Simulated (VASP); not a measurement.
# AlAs (R3m) in VASP: notebook, part 2 of 2

VASP 6.6.1. The steps go on from the part before.

### Step 3. Single point, PBEsol (strained cell)

INCAR reads:

```
SYSTEM = AlAs
PREC     = Accurate       ! precision mode
ENCUT    = 500            ! plane-wave cutoff, eV
EDIFF    = 1E-6           ! SCF threshold, eV
ISMEAR   = 0              ! smearing method
SIGMA    = 0.02           ! smearing width, eV
LREAL    = .False.        ! projectors in reciprocal space
LASPH    = .True.         ! aspherical terms in the spheres
NELM     = 120            ! most SCF steps
ALGO     = Normal         ! electronic algorithm
ISIF     = 2              ! what is computed and relaxed
LWAVE    = .False.        ! write WAVECAR
LCHARG   = .False.        ! write CHGCAR
GGA      = PS             ! functional
NBANDS   = 11             ! bands
GGA_COMPAT= .False.
```

KPOINTS reads:

```
regular mesh
0
Gamma
  9 9 9
  0 0 0
```

POSCAR reads:

```
AlAs
1.0
   -0.0229224524      2.8203872575      2.8203872575
    2.8203872575     -0.0229224524      2.8203872575
    2.8203872575      2.8203872575     -0.0229224524
Al As
1 1
Direct
   -0.0006548779     -0.0006548779     -0.0006548779
    0.2506548779      0.2506548779      0.2506548779
```

Potentials or basis: VASP PAW PBE potentials, release 64 (Al, As).

The run is started by

```sh
$ cat potpaw_PBE.64/Al/POTCAR potpaw_PBE.64/As/POTCAR > POTCAR
$ mpirun -np 1 vasp_std > vasp.out
```

OUTCAR:

```text
SYSTEM = AlAs
   PREC = Accurate
   ENCUT = 500
   EDIFF = 1E-6
   ISMEAR = 0
   LREAL = .False.
   LASPH = .True.
   NELM = 120
   ISIF = 2
   GGA = PS

 ion  position               nearest neighbor table
   1  0.999  0.999  0.999-   2 2.45   2 2.45   2 2.45   2 2.45
   2  0.251  0.251  0.251-   1 2.45   1 2.45   1 2.45   1 2.45

  LATTYP: Found a trigonal (rhomboedric) cell.
 ALAT       =     3.9886957772
 COS(alpha) =     0.4918563421

  Lattice vectors:

 A1 = (  -0.0229224524,   2.8203872575,   2.8203872575)
 A2 = (   2.8203872575,  -0.0229224524,   2.8203872575)
 A3 = (   2.8203872575,   2.8203872575,  -0.0229224524)

Analysis of symmetry for initial positions (statically):
=====================================================================
 Subroutine PRICEL returns:
 Original cell was already a primitive cell.

 Routine SETGRP: Setting up the symmetry group for a
 trigonal (rhombohedral) supercell.

 Subroutine GETGRP returns: Found  6 space group operations
 (whereof  6 operations were pure point group operations)
 out of a pool of 12 trial point group operations.

The static configuration has the point symmetry C_3v.

Analysis of symmetry for dynamics (positions and initial velocities):
=====================================================================
 Subroutine PRICEL returns:
 Original cell was already a primitive cell.

 Routine SETGRP: Setting up the symmetry group for a
 trigonal (rhombohedral) supercell.

 Subroutine GETGRP returns: Found  6 space group operations
 (whereof  6 operations were pure point group operations)
 out of a pool of 12 trial point group operations.

The dynamic configuration has the point symmetry C_3v.

 Subroutine INISYM returns: Found  6 space group operations
 (whereof  6 operations are pure point group operations),
 and found     1 'primitive' translations

----------------------------------------------------------------------------------------

                                     Primitive cell

  volume of cell :      45.4170

  direct lattice vectors                    reciprocal lattice vectors
    -0.022922452  2.820387258  2.820387258    -0.175133878  0.176568927  0.176568927
     2.820387258 -0.022922452  2.820387258     0.176568927 -0.175133878  0.176568927
     2.820387258  2.820387258 -0.022922452     0.176568927  0.176568927 -0.175133878

  length of vectors
     3.988695777  3.988695777  3.988695777     0.305000077  0.305000077  0.305000077

  position of ions in fractional coordinates (direct lattice)
     0.999345122  0.999345122  0.999345122
     0.250654878  0.250654878  0.250654878

  ion indices of the primitive-cell ions
   primitive index   ion index
                 1           1
                 2           2

----------------------------------------------------------------------------------------

 KPOINTS: regular mesh

Automatic generation of k-mesh.
 Grid dimensions read from file:
 generate k-points for:    9    9    9

 Generating k-lattice:

[... 22 lines left out ...]
  0.444444  0.000000  0.000000      6.000000
  0.111111  0.111111 -0.000000      6.000000
[... 16 lines left out ...]
 -0.333333  0.333333  0.000000      6.000000
  0.444444  0.444444 -0.000000      6.000000
 [... further k-points ...]
   k-points           NKPTS =     85   k-points in BZ     NKDIM =     85   number of bands    NBANDS=     11
   number of dos      NEDOS =    301   number of ions     NIONS =      2
   total plane-waves  NPLWV =  27000
   dimension x,y,z NGX =    30 NGY =   30 NGZ =   30
   dimension x,y,z NGXF=    60 NGYF=   60 NGZF=   60
   ions per type =               1   1
   NGX,Y,Z   is equivalent  to a cutoff of  12.50, 12.50, 12.50 a.u.
   NGXF,Y,Z  is equivalent  to a cutoff of  25.01, 25.01, 25.01 a.u.
 SYSTEM =  AlAs
   PREC   = accura    normal or accurate (medium, high low for compatibility)
   ISTART =      0    job   : 0-new  1-cont  2-samecut
   ICHARG =      2    charge: 1-file 2-atom 10-const
   ISPIN  =      1    spin polarized calculation?
   LNONCOLLINEAR =      F non collinear calculations
   LSORBIT =      F    spin-orbit coupling
   LASPH  =      T    aspherical Exc in radial PAW
   ENCUT  =  500.0 eV  36.75 Ry    6.06 a.u.   7.27  7.27  7.27*2*pi/ulx,y,z
   NELM   =    120;   NELMIN=  2; NELMDL= -5     # of ELM steps
   EDIFF  = 0.1E-05   stopping-criterion for ELM
   LREAL  =      F    real-space projection
   EDIFFG = 0.1E-04   stopping-criterion for IOM
   NSW    =      0    number of steps for IOM
   IBRION =     -1    ionic relax: 0-MD 1-quasi-New 2-CG
   NFREE  =      0    steps in history (QN), initial steepest desc. (CG)
   ISIF   =      2    stress and relaxation
   ISYM   =      2    0-nonsym 1-usesym 2-fastsym
   POTIM  = 0.5000    time-step for ionic-motion
   TEBEG  =    0.0;   TEEND  =   0.0 temperature during run
   PSTRESS=    0.0 pullay stress
   NELECT =       8.0000    total number of electrons
   NUPDOWN=      -1.0000    fix difference up-down
   EMIN   =  10.00;   EMAX   =-10.00  energy-range for DOS
   EFERMI =   0.00;   METHOD = LEGACY
   ISMEAR =     0;   SIGMA  =   0.02  broadening in eV -4-tet -1-fermi 0-gaus
   EFERMI_NEDOS =   21; number of points for ismear=-14 and -15
   IALGO  =     38    algorithm
   IMIX   =      4    mixing-type and parameters
     AMIX     =   0.40;   BMIX     =  1.00
     AMIX_MAG =   1.60;   BMIX_MAG =  1.00
  volume/ion in A,a.u.               =      22.71       153.24
  Fermi-wavevector in a.u.,A,eV,Ry     =   0.917696  1.734193 11.458352  0.842165
  Thomas-Fermi vector in A             =   2.042693
   LORBIT       =      0    0 simple, 1 ext, 2 COOP (PROOUT), +10 PAW based schemes
   GGA     = PS    functional components
   LHFCALC =     F    Hartree Fock is set to
   AEXX    =    0.0000 exact exchange contribution
   IVDW    =     0    specifies the selected vdW correction
   LEPSILON=     F    determine dielectric tensor
   LRPA    =     F    only Hartree local field effects (RPA)
 non-spin polarized calculation
 Gauss-broadening in eV      SIGMA  =   0.02
  energy-cutoff  :      500.00
  volume of cell :       45.42
 maximum number of plane-waves:      1175
 NGX is ok and might be reduce to    30
   NGX = 15   NGY = 15   NGZ = 15

 number of electron       8.0000000 magnetization

 Free energy of the ion-electron system (eV)
  ---------------------------------------------------
  ext. energy  EPLUGINS =         0.00000000
  ---------------------------------------------------
  free energy    TOTEN  =       -10.06351524 eV

  energy without entropy =      -10.06351524  energy(sigma->0) =      -10.06351524

 E-fermi :   3.9888     XC(G=0):  -9.1903

 val. band max:        3.8587792089   @ k =   0.0000   0.0000   0.0000
 cond. band min:       5.1767203201   @ k =   0.4444   0.4444  -0.0000
 fundamental gap:      1.3179411112
 Fermi energy:         3.9888180507

 k-point     1 :       0.0000    0.0000    0.0000
  band No.  band energies     occupation
      1      -8.0896      2.00000
      2       3.7545      2.00000
      3       3.7545      2.00000
      4       3.8588      2.00000
      5       5.7510      0.00000
      6       8.0048      0.00000
      7       8.0048      0.00000
      8       8.1488      0.00000
      9      12.4937      0.00000
     10      12.7777      0.00000
     11      12.7777      0.00000
[... 309 lines left out ...]
 k-point    24 :       0.4444    0.4444   -0.0000
  band No.  band energies     occupation
      1      -6.2139      2.00000
      2      -1.5000      2.00000
      3       1.6016      2.00000
      4       1.6985      2.00000
      5       5.1767      0.00000
      6       6.0869      0.00000
      7      13.6178      0.00000
      8      13.6446      0.00000
      9      14.9086      0.00000
     10      16.1914      0.00000
     11      16.7561      0.00000

 [... further k-points ...]

------------------------ aborting loop because EDIFF is reached ----------------------------------------

  FORCE on cell =-STRESS in cart. coord.  units (eV):
  Direction    XX          YY          ZZ          XY          YZ          ZX
  --------------------------------------------------------------------------------------
  -------------------------------------------------------------------------------------
  Total        0.1998677      0.1998677      0.1998677      0.1166548      0.1166548      0.1166548
  in kB        7.0507370      7.0507370      7.0507370      4.1152345      4.1152345      4.1152345
  external PRESSURE =       7.0507370 kB  Pullay stress =       0.0000000 kB

 VOLUME and BASIS-vectors are now :
 -----------------------------------------------------------------------------
  energy-cutoff  :      500.00
  volume of cell :       45.42
      direct lattice vectors                 reciprocal lattice vectors
    -0.022922452  2.820387258  2.820387258    -0.175133878  0.176568927  0.176568927
     2.820387258 -0.022922452  2.820387258     0.176568927 -0.175133878  0.176568927
     2.820387258  2.820387258 -0.022922452     0.176568927  0.176568927 -0.175133878

 POSITION                                       TOTAL-FORCE (eV/Angst)
 -----------------------------------------------------------------------------------
      5.61417      5.61417      5.61417         0.000989      0.000989      0.000989
      1.40814      1.40814      1.40814        -0.000989     -0.000989     -0.000989
 -----------------------------------------------------------------------------------
    total drift:                                0.000016      0.000016      0.000016

  FREE ENERGIE OF THE ION-ELECTRON SYSTEM (eV)
  ---------------------------------------------------
  free  energy   TOTEN  =       -10.0635152360 eV

  energy  without entropy=      -10.0635152360  energy(sigma->0) =      -10.06351524
```

Wall time 50 s (1 thread of AMD EPYC 7R13, shared host); peak memory 0.16 GiB.

Results:

* Free energy: -10.0635 eV
* Pressure: 0.7 GPa
* Band gap on the k mesh: 1.32 eV (least direct gap 1.89 eV)

Stress tensor (GPa, compression positive):
```
0.71 0.41 0.41
0.41 0.71 0.41
0.41 0.41 0.71
```

Caveat: the cell differs from its parent crystal (strained cell); the PAW data sets were made with another functional, which shifts forces and pressure a little; an odd mesh through Γ misses points on the zone boundary, where band edges can lie.

### Step 4. Single point, PBEsol (strained cell)

INCAR reads:

```
ALGO = Normal
EDIFF = 1E-6
ENCUT = 500
GGA = PS
GGA_COMPAT = False
ISIF = 2
ISMEAR = 0
LASPH = True
LCHARG = False
LREAL = False
LWAVE = False
NBANDS = 11
NELM = 120
PREC = Accurate
SIGMA = 0.02
```

KPOINTS reads:

```
k-points
0
Gamma
  9 9 9
```

POSCAR reads:

```
AlAs
1.0
   -0.0230920270      2.8204720448      2.8204720448
    2.8204720448     -0.0230920270      2.8204720448
    2.8204720448      2.8204720448     -0.0230920270
Al As
1 1
Direct
   -0.0006548779     -0.0006548779     -0.0006548779
    0.2506548779      0.2506548779      0.2506548779
```

The run is started by

```sh
$ cat potpaw_PBE.64/Al/POTCAR potpaw_PBE.64/As/POTCAR > POTCAR
$ mpirun -np 1 vasp_std > vasp.out
```

Run time: 50 s. Hardware: 1 thread of AMD EPYC 7R13, shared host; peak memory 0.16 GiB.

The run converged. Its results:

```yaml
Free_energy: -10.0635 eV
Pressure: 0.7 GPa
Band_gap_on_the_k_mesh: 1.32 eV (least direct gap 1.89 eV)
```

Stress tensor (GPa, compression positive):
```
0.69 0.42 0.42
0.42 0.69 0.42
0.42 0.42 0.69
```

Levels at points of the mesh, in eV from the valence-band top:
```tsv
k point	band 1	band 2	band 3	band 4	band 5	band 6	band 7	band 8
(0.00, 0.00, 0.00)	-11.95	-0.10	-0.10	0.00	1.89	4.15	4.15	4.29
```

Caveat: the cell differs from its parent crystal (strained cell); the PAW data sets were made with another functional, which shifts forces and pressure a little; an odd mesh through Γ misses points on the zone boundary, where band edges can lie.
